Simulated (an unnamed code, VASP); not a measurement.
## One calculation of LaTi, two programs

```
Ti La
1.0
     3.64450    0.00000    0.00000
     0.00000    3.64450    0.00000
     0.00000    0.00000    3.64450
Ti La
1 1
Direct
  0.50000 0.50000 0.50000
  0.00000 0.00000 0.00000
```

Alike in both runs: functional LDA; k mesh 5 × 5 × 5; no spin polarisation; Hubbard terms La f U = 6.0 eV.

The unnamed code relaxed the structure, and its values are those at the end. VASP's run is a single point on that final structure, the one shown.

|  | VASP | unnamed code |
| --- | --- | --- |
| version | VASP 6.6.1 | unnamed code |
| potentials or method | VASP PAW LDA potentials, release 64 (Ti_sv, La) | PAW plane waves |
| plane-wave cutoff (eV) | 500 | 500 |
| occupations | fermi-dirac, width 0.1 eV | fermi-dirac |
| valence electrons in the cell | 23 | 23 |

|  | VASP | unnamed code | unnamed code less VASP |
| --- | --- | --- | --- |
| gap on the k mesh at the Fermi level (eV) | none | none | - |
| pressure (GPa) | -0.2 | 0.0 | +0.15 |

LDA's correlation is that of Perdew and Zunger in VASP and of Perdew and Wang (1992) in the unnamed code. The programs project onto different local orbitals, so the same U acts differently, and such runs can settle in different states. A gap of «none» marks a metal or a gap that the smearing closes. The unnamed code's warnings: filled band counts differ across k points, force scf threshold loose, stress scf threshold loose.

Neither program's run includes spin-orbit coupling.

How long it took:

|  | unnamed code | VASP |
| --- | --- | --- |
| wall time | 8.2 s | not given |
| run on | 1 thread | 1 core |
| processor | AMD EPYC 7R43 (Zen 3) | Intel Xeon (Emerald Rapids) |
| launch command | `dft run input.yaml --threads 1 --pin off --max-ram 2560MiB --backend cpu --events-out ev --progress --plain --runs-dir out` | `mpirun -np 1 vasp_std > vasp.out` |

Each run was timed once on a shared host, so it is rough. The unnamed code's time covers its whole relaxation, of 6 steps. The unnamed code was a development build.
